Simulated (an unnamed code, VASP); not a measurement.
MgO2: VASP beside the unnamed code

INCAR

```
SYSTEM = MgO2
PREC = Accurate
ENCUT = 840
EDIFF = 1E-6
ISMEAR = 0
SIGMA = 0.05
LREAL = .FALSE.
LASPH = .TRUE.
NELM = 120
ALGO = Normal
ISIF = 2
LWAVE = .FALSE.
LCHARG = .FALSE.
GGA = PS
NBANDS = 18
GGA_COMPAT = .FALSE.
```

The input KPOINTS:

```
regular mesh
0
G
  12 12 12
  0 0 0
```

File POSCAR:

```
MgO2
1.0
    1.4763801347      0.8523884682      3.3542197199
   -1.4763801347      0.8523884682      3.3542197199
    0.0000000000     -1.7047769364      3.3542197199
Mg O
1 2
Direct
    0.0000000000      0.0000000000      0.0000000000
    0.4287860000      0.4287860000      0.4287860000
    0.5712140000      0.5712140000      0.5712140000
```

Input for the unnamed code:

```yaml
crystal:
  lattice:
    - [1.4763801347, 0.8523884682, 3.3542197199]
    - [-1.4763801347, 0.8523884682, 3.3542197199]
    - [0.0, -1.7047769364, 3.3542197199]
  atoms:
    - { symbol: Mg, position: [0.0, 0.0, 0.0] }
    - { symbol: O, position: [0.428786, 0.428786, 0.428786] }
    - { symbol: O, position: [0.571214, 0.571214, 0.571214] }
basis:
  ecutwfc: 420
kpoints:
  mp_grid: { grid: [12, 12, 12] }
hamiltonian:
  xc: pbesol
scf:
  occupations: { method: gaussian, width: 0.05 }
output:
  forces: true
  stress: true
  eigenvalues: true
```

Change from the starting cell: strain -0.080 along x and y, -0.040 along z, atoms carried along.

Alike in both runs: task single point; functional PBEsol; k mesh 12 × 12 × 12; occupations gaussian, width 0.05 eV; no spin polarisation.

|  | VASP | unnamed code |
| --- | --- | --- |
| version | VASP 6.6.1 | unnamed code |
| potentials or method | VASP PAW PBE potentials, release 64 (Mg_sv, O) | scalar-relativistic, plane waves, PAW |
| plane-wave cutoff (eV) | 840 | 420 |
| valence electrons in the cell | 22 | 22 |

|  | VASP | unnamed code | unnamed code less VASP |
| --- | --- | --- | --- |
| gap on the k mesh at the Fermi level (eV) | 2.82 | 2.85 | +0.035 |
| least direct gap on the mesh (eV) | 2.82 | 2.85 | +0.035 |
| pressure (GPa) | 31.3 | 30.5 | -0.82 |
| traceless stress, the component that is largest in VASP (GPa) | -2.15 | -3.19 | -1.037 |
| rms of the force components (eV/Å) | 0.185 | 0.252 | +0.0667 |

VASP's potentials were made for PBE, not for PBEsol. Atom by atom the forces differ by 0.067 eV/Å (rms over components). Both programs put the cell under a high pressure, so it lies far from rest at this level. The functional is the same, so the differences come from potentials, cutoffs and numerics.

How long it took:

|  | VASP | unnamed code |
| --- | --- | --- |
| wall time | not given | 2 s |
| run on | 1 core | 1 thread |
| processor | Intel Xeon Platinum 8375C (Ice Lake) | not recorded |
| launch command | `mpirun -np 1 vasp_std > vasp.out` | `dft run input.yaml --threads 1 --pin off --max-ram 1228MiB --backend cpu --events-out ev --progress --plain --runs-dir out` |

Each run was timed once on a host shared with other jobs, which can slow it. A run may also have computed things that aren't shown. The unnamed code was a development build.
